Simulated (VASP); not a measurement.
# Y (Fd-3m) in VASP: a series of runs

Runs on Y. Level: PBE. Tasks: single point.

All numbers are computed with VASP 6.6.1; they aren't measurements. Logs are shortened: lines on timing, memory, paths and dates and some standing lists are left out, and cuts for length are marked.

### Step 1. The cell of the first run

The structure is cubic, space group Fd-3m (No. 227). Conventional cell: a = 5.984 Å, b = 5.984 Å, c = 5.984 Å, α = 90.00°, β = 90.00°, γ = 90.00°. Within 3.4 Å of Y (site symmetry -43m) lie 4 Y at 2.59 Å.

This isn't the form of Y at room conditions, which is hcp.

### Step 2. Single point, PBE (26.78 Å³/atom)

File INCAR:

```
SYSTEM = Y
ALGO = Normal ; EDIFF = 1E-6
ENCUT = 520 ; GGA = PE
ISIF = 2 ; ISMEAR = -1
LASPH = .True. ; LCHARG = .True.
LELF = .True. ; LREAL = .False.
LVHAR = .True. ; LWAVE = .False.
NBANDS = 18 ; NELM = 60
PREC = Accurate ; SIGMA = 0.1
```

File KPOINTS:

```
k-points
0
Gamma
  11 11 11
  0 0 0
```

File POSCAR:

```
Y
1.0
    0.0000000000      2.9918887118      2.9918887118
    2.9918887118      0.0000000000      2.9918887118
    2.9918887118      2.9918887118      0.0000000000
Y
2
Direct
   -0.1250000000     -0.1250000000     -0.1250000000
    0.1250000000      0.1250000000      0.1250000000
```

Potentials or basis: VASP PAW PBE potentials, release 64 (Y_sv).

Started as:

```console
$ cat potpaw_PBE.64/Y_sv/POTCAR > POTCAR
$ mpirun -np 1 vasp_std > vasp.out
```

OUTCAR:

```text
SYSTEM = Y
   EDIFF = 1E-6
   ENCUT = 520
   GGA = PE
   ISIF = 2
   ISMEAR = -1
   LASPH = .True.
   LREAL = .False.
   NELM = 60
   PREC = Accurate

 ion  position               nearest neighbor table
   1  0.875  0.875  0.875-   2 2.59   2 2.59   2 2.59   2 2.59
   2  0.125  0.125  0.125-   1 2.59   1 2.59   1 2.59   1 2.59

  LATTYP: Found a face centered cubic cell.
 ALAT       =     5.9837774236

  Lattice vectors:

 A1 = (   0.0000000000,   2.9918887118,   2.9918887118)
 A2 = (   2.9918887118,   0.0000000000,   2.9918887118)
 A3 = (   2.9918887118,   2.9918887118,   0.0000000000)

Analysis of symmetry for initial positions (statically):
=====================================================================
 Subroutine PRICEL returns:
 Original cell was already a primitive cell.

 Routine SETGRP: Setting up the symmetry group for a
 face centered cubic supercell.

 Subroutine GETGRP returns: Found 48 space group operations
 (whereof 12 operations were pure point group operations)
 out of a pool of 48 trial point group operations.

The static configuration has the point symmetry D_3d.
 The point group associated with its full space group is O_h .

Analysis of symmetry for dynamics (positions and initial velocities):
=====================================================================
 Subroutine PRICEL returns:
 Original cell was already a primitive cell.

 Routine SETGRP: Setting up the symmetry group for a
 face centered cubic supercell.

 Subroutine GETGRP returns: Found 48 space group operations
 (whereof 12 operations were pure point group operations)
 out of a pool of 48 trial point group operations.

The dynamic configuration has the point symmetry D_3d.
 The point group associated with its full space group is O_h .

 Subroutine INISYM returns: Found 48 space group operations
 (whereof 12 operations are pure point group operations),
 and found     1 'primitive' translations

----------------------------------------------------------------------------------------

                                     Primitive cell

  volume of cell :      53.5632

  direct lattice vectors                    reciprocal lattice vectors
     0.000000000  2.991888712  2.991888712    -0.167118515  0.167118515  0.167118515
     2.991888712  0.000000000  2.991888712     0.167118515 -0.167118515  0.167118515
     2.991888712  2.991888712  0.000000000     0.167118515  0.167118515 -0.167118515

  length of vectors
     4.231169593  4.231169593  4.231169593     0.289457760  0.289457760  0.289457760

  position of ions in fractional coordinates (direct lattice)
     0.875000000  0.875000000  0.875000000
     0.125000000  0.125000000  0.125000000

  ion indices of the primitive-cell ions
   primitive index   ion index
                 1           1
                 2           2

----------------------------------------------------------------------------------------

 KPOINTS: k-points

Automatic generation of k-mesh.
 Grid dimensions read from file:
 generate k-points for:   11   11   11

 Generating k-lattice:

  Cartesian coordinates                     Fractional coordinates (reciprocal lattice)
    -0.015192592  0.015192592  0.015192592     0.090909091  0.000000000  0.000000000
     0.015192592 -0.015192592  0.015192592     0.000000000  0.090909091  0.000000000
     0.015192592  0.015192592 -0.015192592     0.000000000  0.000000000  0.090909091

  Length of vectors
     0.026314342  0.026314342  0.026314342

  Shift w.r.t. Gamma in fractional coordinates (k-lattice)
     0.000000000  0.000000000  0.000000000

 Subroutine IBZKPT returns following result:
 ===========================================

 Found     56 irreducible k-points:

 Following reciprocal coordinates:
            Coordinates               Weight
  0.000000  0.000000  0.000000      1.000000
  0.090909  0.000000  0.000000      8.000000
  0.181818  0.000000  0.000000      8.000000
  0.272727  0.000000  0.000000      8.000000
  0.363636  0.000000  0.000000      8.000000
  0.454545  0.000000  0.000000      8.000000
[... 16 lines left out ...]
 -0.272727  0.181818  0.000000     24.000000
 -0.181818  0.181818  0.000000     12.000000
 [... further k-points ...]
   k-points           NKPTS =     56   k-points in BZ     NKDIM =     56   number of bands    NBANDS=     18
   number of dos      NEDOS =    301   number of ions     NIONS =      2
   total plane-waves  NPLWV =  32768
   dimension x,y,z NGX =    32 NGY =   32 NGZ =   32
   dimension x,y,z NGXF=    64 NGYF=   64 NGZF=   64
   ions per type =               2
   NGX,Y,Z   is equivalent  to a cutoff of  12.57, 12.57, 12.57 a.u.
   NGXF,Y,Z  is equivalent  to a cutoff of  25.15, 25.15, 25.15 a.u.
 SYSTEM =  Y
   PREC   = accura    normal or accurate (medium, high low for compatibility)
   ISTART =      0    job   : 0-new  1-cont  2-samecut
   ICHARG =      2    charge: 1-file 2-atom 10-const
   ISPIN  =      1    spin polarized calculation?
   LNONCOLLINEAR =      F non collinear calculations
   LSORBIT =      F    spin-orbit coupling
   LASPH  =      T    aspherical Exc in radial PAW
   ENCUT  =  520.0 eV  38.22 Ry    6.18 a.u.   7.87  7.87  7.87*2*pi/ulx,y,z
   NELM   =     60;   NELMIN=  2; NELMDL= -5     # of ELM steps
   EDIFF  = 0.1E-05   stopping-criterion for ELM
   LREAL  =      F    real-space projection
   EDIFFG = 0.1E-04   stopping-criterion for IOM
   NSW    =      0    number of steps for IOM
   IBRION =     -1    ionic relax: 0-MD 1-quasi-New 2-CG
   NFREE  =      0    steps in history (QN), initial steepest desc. (CG)
   ISIF   =      2    stress and relaxation
   ISYM   =      2    0-nonsym 1-usesym 2-fastsym
   POTIM  = 0.5000    time-step for ionic-motion
   TEBEG  =    0.0;   TEEND  =   0.0 temperature during run
   PSTRESS=    0.0 pullay stress
   NELECT =      22.0000    total number of electrons
   NUPDOWN=      -1.0000    fix difference up-down
   EMIN   =  10.00;   EMAX   =-10.00  energy-range for DOS
   EFERMI =   0.00;   METHOD = LEGACY
   ISMEAR =    -1;   SIGMA  =   0.10  broadening in eV -4-tet -1-fermi 0-gaus
   EFERMI_NEDOS =   21; number of points for ismear=-14 and -15
   IALGO  =     38    algorithm
   IMIX   =      4    mixing-type and parameters
     AMIX     =   0.40;   BMIX     =  1.00
     AMIX_MAG =   1.60;   BMIX_MAG =  1.00
  volume/ion in A,a.u.               =      26.78       180.73
  Fermi-wavevector in a.u.,A,eV,Ry     =   1.216915  2.299636 20.148629  1.480882
  Thomas-Fermi vector in A             =   2.352253
   LORBIT       =      0    0 simple, 1 ext, 2 COOP (PROOUT), +10 PAW based schemes
   GGA     = PE    functional components
   LHFCALC =     F    Hartree Fock is set to
   AEXX    =    0.0000 exact exchange contribution
   IVDW    =     0    specifies the selected vdW correction
   LEPSILON=     F    determine dielectric tensor
   LRPA    =     F    only Hartree local field effects (RPA)
 non-spin polarized calculation
  energy-cutoff  :      520.00
  volume of cell :       53.56
 maximum number of plane-waves:      1459
   NGX = 15   NGY = 15   NGZ = 15

 number of electron      21.9999999 magnetization

 Free energy of the ion-electron system (eV)
  ---------------------------------------------------
  ext. energy  EPLUGINS =         0.00000000
  ---------------------------------------------------
  free energy    TOTEN  =        -8.18754555 eV

  energy without entropy =       -8.10569241  energy(sigma->0) =       -8.14661898

 E-fermi :   3.8872     XC(G=0): -10.0435

 val. band max:        3.8717683305   @ k =  -0.4545   0.3636   0.1818
 cond. band min:       3.9405035110   @ k =   0.4545   0.2727   0.0909
 fundamental gap:      0.0687351805
 Fermi energy:         3.8872442391

 k-point     1 :       0.0000    0.0000    0.0000
  band No.  band energies     occupation
      1     -39.5335      2.00000
      2     -38.1737      2.00000
      3     -19.9723      2.00000
      4     -19.9723      2.00000
      5     -19.9723      2.00000
      6     -18.1723      2.00000
[... 10 lines left out ...]
     17       7.1461      0.00000
     18      11.7046      0.00000

 k-point     2 :       0.0909    0.0000    0.0000
  band No.  band energies     occupation
      1     -39.5143      2.00000
      2     -38.1960      2.00000
      3     -19.9941      2.00000
      4     -19.9941      2.00000
      5     -19.9757      2.00000
      6     -18.1649      2.00000
[... 10 lines left out ...]
     17       7.0848      0.00000
     18      11.6457      0.00000

 k-point     3 :       0.1818    0.0000    0.0000
  band No.  band energies     occupation
      1     -39.4596      2.00000
      2     -38.2593      2.00000
      3     -20.0498      2.00000
      4     -20.0498      2.00000
      5     -19.9868      2.00000
      6     -18.1422      2.00000
[... 10 lines left out ...]
     17       7.0336      0.00000
     18      11.4742      0.00000

 k-point     4 :       0.2727    0.0000    0.0000
  band No.  band energies     occupation
      1     -39.3780      2.00000
      2     -38.3520      2.00000
      3     -20.1173      2.00000
      4     -20.1173      2.00000
      5     -20.0055      2.00000
      6     -18.1059      2.00000
[... 375 lines left out ...]
      4     -20.2418      2.00000
      5     -19.7169      2.00000
      6     -18.3566      2.00000
[... 10 lines left out ...]
     17       8.2498      0.00000
     18       8.8072      0.00000

 k-point    23 :      -0.2727    0.1818    0.0000
  band No.  band energies     occupation
      1     -39.2569      2.00000
      2     -38.4862      2.00000
      3     -20.3786      2.00000
      4     -20.1798      2.00000
      5     -19.7761      2.00000
      6     -18.3089      2.00000
[... 10 lines left out ...]
     17       7.5842      0.00000
     18       9.2059      0.00000

 k-point    24 :      -0.1818    0.1818    0.0000
  band No.  band energies     occupation
      1     -39.3469      2.00000
      2     -38.3868      2.00000
      3     -20.2838      2.00000
      4     -20.1125      2.00000
      5     -19.8528      2.00000
      6     -18.2514      2.00000
[... 10 lines left out ...]
     17       6.9923      0.00000
     18       9.9791      0.00000

 [... further k-points ...]

------------------------ aborting loop because EDIFF is reached ----------------------------------------

  FORCE on cell =-STRESS in cart. coord.  units (eV):
  Direction    XX          YY          ZZ          XY          YZ          ZX
  --------------------------------------------------------------------------------------
  -------------------------------------------------------------------------------------
  Total        3.3953841      3.3953841      3.3953841      0.0000000      0.0000000     -0.0000000
  in kB      101.5624549    101.5624549    101.5624549      0.0000000      0.0000000     -0.0000000
  external PRESSURE =     101.5624549 kB  Pullay stress =       0.0000000 kB

 VOLUME and BASIS-vectors are now :
 -----------------------------------------------------------------------------
  energy-cutoff  :      520.00
  volume of cell :       53.56
      direct lattice vectors                 reciprocal lattice vectors
     0.000000000  2.991888712  2.991888712    -0.167118515  0.167118515  0.167118515
     2.991888712  0.000000000  2.991888712     0.167118515 -0.167118515  0.167118515
     2.991888712  2.991888712  0.000000000     0.167118515  0.167118515 -0.167118515

 POSITION                                       TOTAL-FORCE (eV/Angst)
 -----------------------------------------------------------------------------------
      5.23581      5.23581      5.23581        -0.000000      0.000000     -0.000000
      0.74797      0.74797      0.74797         0.000000     -0.000000      0.000000
 -----------------------------------------------------------------------------------
    total drift:                                0.000000      0.000000     -0.000000

  FREE ENERGIE OF THE ION-ELECTRON SYSTEM (eV)
  ---------------------------------------------------
  free  energy   TOTEN  =        -8.1875455484 eV

  energy  without entropy=       -8.1056924065  energy(sigma->0) =       -8.14661898
```

It took 78 s on 1 thread of Oxide Virtual Turin-like, shared host; peak memory 0.18 GiB.

What came out:

```yaml
Free_energy: -8.1875 eV
Pressure: 10.2 GPa
Band_gap_on_the_k_mesh: zero (bands 11 and 12 overlap by 1.27 eV)
```

Caveat: the cell stands under pressure.

### Step 3. Single point, PBE (26.78 Å³/atom)

File INCAR:

```
PREC = Accurate
ENCUT = 520
EDIFF = 1E-7
ISMEAR = -1
SIGMA = 0.1
LREAL = F
LASPH = T
NELM = 60
ALGO = Normal
ISIF = 2
LWAVE = F
LCHARG = T
GGA = PE
LELF = T
LVHAR = T
NBANDS = 18
```

File KPOINTS:

```
regular mesh
0
Gamma
  11 11 11
```

POSCAR is that of step 2.

Potentials or basis: VASP PAW PBE potentials, release 64 (Y_sv).

Started as:

```console
$ cat potpaw_PBE.64/Y_sv/POTCAR > POTCAR
$ mpirun -np 1 vasp_std > vasp.out
```

Run time: 92 s. Hardware: 1 thread of Oxide Virtual Turin-like, shared host; peak memory 0.17 GiB.

It converged, with:

```yaml
Free_energy: -8.1875 eV
Pressure: 10.2 GPa
Band_gap_on_the_k_mesh: zero (bands 11 and 12 overlap by 1.27 eV)
```

Levels at points of the mesh, in eV from the Fermi level:
| k point | band 9 | band 10 | band 11 | band 12 | band 13 | band 14 |
| --- | --- | --- | --- | --- | --- | --- |
| (0.00, 0.00, 0.00) | -4.13 | -0.87 | -0.87 | 0.79 | 0.79 | 0.79 |

Caveat: the cell stands under pressure.

### Step 4. Single point, PBE (30.35 Å³/atom)

This run uses another cell than the first one, of 30.35 Å³/atom.

File INCAR:

```
PREC     = Accurate       # precision mode
ENCUT    = 520            # plane-wave cutoff, eV
EDIFF    = 1E-7           # SCF threshold, eV
ISMEAR   = -1             # smearing method
SIGMA    = 0.1            # smearing width, eV
LREAL    = F              # projectors in reciprocal space
LASPH    = T              # aspherical terms in the spheres
NELM     = 60             # most SCF steps
ALGO     = Normal         # electronic algorithm
ISIF     = 2              # what is computed and relaxed
LWAVE    = F              # write WAVECAR
LCHARG   = F              # write CHGCAR
GGA      = PE             # functional
NBANDS   = 18             # bands
```

KPOINTS is that of step 3.

File POSCAR:

```
Y
1.0
    0.0000000000      3.1193539461      3.1193539461
    3.1193539461      0.0000000000      3.1193539461
    3.1193539461      3.1193539461      0.0000000000
Y
2
Direct
   -0.1250000000     -0.1250000000     -0.1250000000
    0.1250000000      0.1250000000      0.1250000000
```

Potentials or basis: VASP PAW PBE potentials, release 64 (Y_sv).

Started as:

```console
$ cat potpaw_PBE.64/Y_sv/POTCAR > POTCAR
$ mpirun -np 1 vasp_std > vasp.out
```

OUTCAR:

```text
PREC = Accurate
   ENCUT = 520
   EDIFF = 1E-7
   ISMEAR = -1
   LREAL = F
   LASPH = T
   NELM = 60
   ISIF = 2
   GGA = PE

 ion  position               nearest neighbor table
   1  0.875  0.875  0.875-   2 2.70   2 2.70   2 2.70   2 2.70
   2  0.125  0.125  0.125-   1 2.70   1 2.70   1 2.70   1 2.70

  LATTYP: Found a face centered cubic cell.
 ALAT       =     6.2387078922

  Lattice vectors:

[... 689 lines left out ...]
     18       8.6398      0.00000

 [... further k-points ...]

------------------------ aborting loop because EDIFF is reached ----------------------------------------

  FORCE on cell =-STRESS in cart. coord.  units (eV):
  Direction    XX          YY          ZZ          XY          YZ          ZX
  --------------------------------------------------------------------------------------
  -------------------------------------------------------------------------------------
  Total        2.2316394      2.2316394      2.2316394      0.0000000     -0.0000000      0.0000000
  in kB       58.8993680     58.8993680     58.8993680      0.0000000     -0.0000000      0.0000000
  external PRESSURE =      58.8993680 kB  Pullay stress =       0.0000000 kB

 VOLUME and BASIS-vectors are now :
 -----------------------------------------------------------------------------
  energy-cutoff  :      520.00
  volume of cell :       60.70
      direct lattice vectors                 reciprocal lattice vectors
     0.000000000  3.119353946  3.119353946    -0.160289601  0.160289601  0.160289601
     3.119353946  0.000000000  3.119353946     0.160289601 -0.160289601  0.160289601
     3.119353946  3.119353946  0.000000000     0.160289601  0.160289601 -0.160289601

 POSITION                                       TOTAL-FORCE (eV/Angst)
 -----------------------------------------------------------------------------------
      5.45887      5.45887      5.45887        -0.000000     -0.000000     -0.000000
      0.77984      0.77984      0.77984         0.000000      0.000000      0.000000
 -----------------------------------------------------------------------------------
    total drift:                                0.000000      0.000000      0.000000

  FREE ENERGIE OF THE ION-ELECTRON SYSTEM (eV)
  ---------------------------------------------------
  free  energy   TOTEN  =        -8.5330862173 eV

  energy  without entropy=       -8.4296393222  energy(sigma->0) =       -8.48136277
```

OSZICAR:

```text
N       E                     dE             d eps       ncg     rms          rms(c)
DAV:   1     0.946375443476E+02    0.94638E+02   -0.11366E+04  2016   0.116E+03
DAV:   2    -0.185910570234E+01   -0.96497E+02   -0.94788E+02  2506   0.266E+02
DAV:   3    -0.856381230987E+01   -0.67047E+01   -0.65119E+01  3682   0.427E+01
DAV:   4    -0.873611846752E+01   -0.17231E+00   -0.16943E+00  2466   0.661E+00
DAV:   5    -0.874035612057E+01   -0.42377E-02   -0.42182E-02  2598   0.838E-01    0.227E+01
DAV:   6    -0.853705713049E+01    0.20330E+00   -0.40546E-01  2800   0.298E+00    0.130E+01
DAV:   7    -0.853252125762E+01    0.45359E-02   -0.40056E-01  3464   0.271E+00    0.163E+00
DAV:   8    -0.853357725780E+01   -0.10560E-02   -0.52629E-02  2462   0.138E+00    0.367E-01
DAV:   9    -0.853309068628E+01    0.48657E-03   -0.31700E-03  2316   0.344E-01    0.117E-01
DAV:  10    -0.853308640213E+01    0.42841E-05   -0.29142E-04  2466   0.134E-01    0.161E-02
DAV:  11    -0.853308827413E+01   -0.18720E-05   -0.33818E-05  3098   0.295E-02    0.149E-02
DAV:  12    -0.853308636240E+01    0.19117E-05   -0.42580E-06  2240   0.158E-02    0.140E-03
DAV:  13    -0.853308624279E+01    0.11961E-06   -0.21759E-07  2402   0.304E-03    0.131E-03
DAV:  14    -0.853308621727E+01    0.25528E-07   -0.15149E-08  1146   0.102E-03
   1 F= -.85330862E+01 E0= -.84813628E+01  d E =-.103447E+00
```

Wall time 2.8 min (1 thread of Oxide Virtual Turin-like, shared host); peak memory 0.21 GiB.

What came out:

```yaml
Free_energy: -8.5331 eV
Pressure: 5.9 GPa
Band_gap_on_the_k_mesh: zero (bands 11 and 12 overlap by 1.11 eV)
```

Caveat: the cell stands under pressure.

[end of part 1 of 2]

The gap in the log of VASP goes by the Fermi energy; the results here count the filled bands.